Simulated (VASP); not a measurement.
Ti4HC5: single point with r2SCAN

Ti4HC5, a slab with vacuum:

```xyz
10
Lattice="3.0604 0.0000 0.0000 -1.5302 2.6503 0.0000 0.0000 0.0000 28.8457" Properties=species:S:1:pos:R:3 pbc="T T T"
C     0.0000    1.7669    8.5000
C     0.0000    0.0000   10.9988
C     1.5302    0.8834   13.4989
C     0.0000    1.7669   16.0264
C     0.0000    0.0000   18.5653
Ti    1.5302    0.8834    9.7494
Ti    0.0000    1.7669   12.2482
Ti    0.0000    0.0000   14.7324
Ti    1.5302    0.8834   17.2313
H     0.0000    0.0000   19.6538
```

```json
{"Program": "VASP 6.6.1", "Task": "single point", "Functional": "r2SCAN", "Potentials or basis": "VASP PAW PBE potentials, release 64 (C, Ti_sv, H)", "Cutoff": "520 eV", "k mesh": "12 × 12 × 1", "Occupations": "gaussian, width 0.1 eV", "Spin": "no spin polarisation", "Dipole correction": "yes", "Further INCAR settings": "ALGO = Normal; EDIFF = 1e-06; NBANDS = 46"}
```

```yaml
Largest_force: 1.041 eV/Å
Band_gap_on_the_k_mesh: zero (an odd number of electrons rules out a gap without spin polarisation)
```

Forces on the atoms (eV/Å):
```
C    0.000  0.000  1.041
C    0.000  0.000 -0.298
C    0.000  0.000  0.003
C    0.000  0.000 -0.015
C    0.000  0.000 -0.061
Ti   0.000  0.000 -0.930
Ti   0.000  0.000  0.130
Ti   0.000  0.000  0.003
Ti   0.000  0.000  0.065
H    0.000  0.000  0.063
```

Levels at points of the mesh, in eV from the Fermi level:
```csv
k point,band 31,band 32,band 33,band 34,band 35,band 36,band 37,band 38
"(0.00, 0.00, 0.00)",-1.09,0.32,0.36,0.36,1.17,1.17,1.70,1.79
"(0.50, 0.00, 0.00)",-2.23,-1.46,-1.32,-0.91,0.19,0.35,0.64,1.27
```

Wall time 32 min on 1 thread of Intel(R) Xeon(R) Platinum 8375C CPU @ 2.90GHz (Ice Lake), with other jobs on the host, peak memory 0.46 GiB.

Caveat: the PAW data sets were made with another functional, which shifts forces and pressure a little; an odd number of electrons without spin polarisation forces a metal; a magnetic or distorted state may lie lower.
